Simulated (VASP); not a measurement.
Set up this calculation in VASP 6.6.1, as the native input.

| Item | Value |
| --- | --- |
| Task | single point |
| Functional | PBE |
| Potentials or basis | VASP PAW PBE potentials, release 64 (Mg, Ga_d, O) |
| Cutoff | 600 eV |
| k mesh | 3 × 3 × 3 |
| Occupations | gaussian, width 0.15 eV |
| Spin | no spin polarisation |
| Dipole correction | no |
| Further INCAR settings | ALGO = Normal; EDIFF = 1e-06; NBANDS = 33 |

The structure of Mg2Ga2O3 lies in POSCAR:

```
Mg2Ga2O3
1.0
    2.7741260794      1.6016424368      3.6036596341
   -2.7741260794      1.6016424368      3.6036596341
    0.0000000000     -3.2032848792      3.6036596316
Mg Ga O
2 2 3
Direct
    0.0000000000      0.0000000000      0.0000000000
    0.5000000000      0.5000000000      0.5000000000
    0.7666204812      0.7666204812      0.7666204812
    0.2333795188      0.2333795188      0.2333795188
    0.5000000000      0.5000000000      0.0000000000
    0.0000000000      0.5000000000      0.5000000000
    0.5000000000      0.0000000000      0.5000000000
```

The cell was generated, and may not be a known phase.

These files were run (other wordings do the same):

INCAR

```
  PREC = Accurate
  ENCUT = 600
  EDIFF = 1E-6
  ISMEAR = 0
  SIGMA = 0.15
  LREAL = F
  LASPH = T
  NELM = 120
  ALGO = Normal
  ISIF = 2
  LWAVE = F
  LCHARG = T
  GGA = PE
  LELF = T
  LVHAR = T
  NBANDS = 33
  GGA_COMPAT = F
```

KPOINTS

```
regular mesh
0
Gamma
  3 3 3
```

Potentials or basis: VASP PAW PBE potentials, release 64 (Mg, Ga_d, O).

Run with:

```console
$ cat potpaw_PBE.64/Mg/POTCAR potpaw_PBE.64/Ga_d/POTCAR potpaw_PBE.64/O/POTCAR > POTCAR
$ mpirun -np 1 vasp_std > vasp.out
```

Results of the run:

* Pressure: 0.0 GPa
* Largest force: 0.072 eV/Å
* Band gap on the k mesh: 1.61 eV

Caveat: the k points lie up to 0.48 Å⁻¹ apart.

Run time: 43 s on 1 thread of Intel Xeon 8481C (shared host), peak memory 0.25 GiB.
